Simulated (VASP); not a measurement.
Set up this calculation in VASP 6.6.1, as the native input.

```yaml
Task: single point
Functional: PBE
Potentials_or_basis: VASP PAW PBE potentials, release 64 (Hf_pv)
Cutoff: 520 eV
k_mesh: 13 × 13 × 13
Occupations: fermi-dirac, width 0.05 eV
Spin: no spin polarisation
Dipole_correction: no
Further_INCAR_settings: ALGO = Normal; EDIFF = 1e-06; NBANDS = 11
```

The structure of Hf lies in POSCAR:

```
Hf
1.0
    0.0168180128      2.2424017020      2.2424017020
    2.2424017020      0.0168180128      2.2424017020
    2.2592197148      2.2592197148      0.0000000000
Hf
1
Direct
    0.0000000000      0.0000000000      0.0000000000
```

This cell differs from its parent crystal: xy shear strain of +1.5 %.

One way to write it, as run:

INCAR

```
SYSTEM = Hf
  ALGO = Normal
  EDIFF = 1E-6
  ENCUT = 520
  GGA = PE
  ISIF = 2
  ISMEAR = -1
  LASPH = .True.
  LCHARG = .False.
  LREAL = .False.
  LWAVE = .False.
  NBANDS = 11
  NELM = 80
  PREC = Accurate
  SIGMA = 0.05
```

KPOINTS

```
k-points
0
Gamma
  13 13 13
  0 0 0
```

Potentials or basis: VASP PAW PBE potentials, release 64 (Hf_pv).

The run is started by

```bash
$ cat potpaw_PBE.64/Hf_pv/POTCAR > POTCAR
$ mpirun -np 1 vasp_std > vasp.out
```

It gave:

The pressure is -0.4 GPa and the band gap on the k mesh is zero (band 5 reaches 5.97 eV, above the bottom of band 6 at 4.12 eV).

Caveat: the cell differs from its parent crystal (xy shear strain of +1.5 %); spin-orbit coupling is left out, which moves the levels of the heavy elements.

It took 36 s on 1 thread of AMD EPYC 9R45 96-Core Processor (Zen 5) (shared host), peak memory 0.18 GiB.
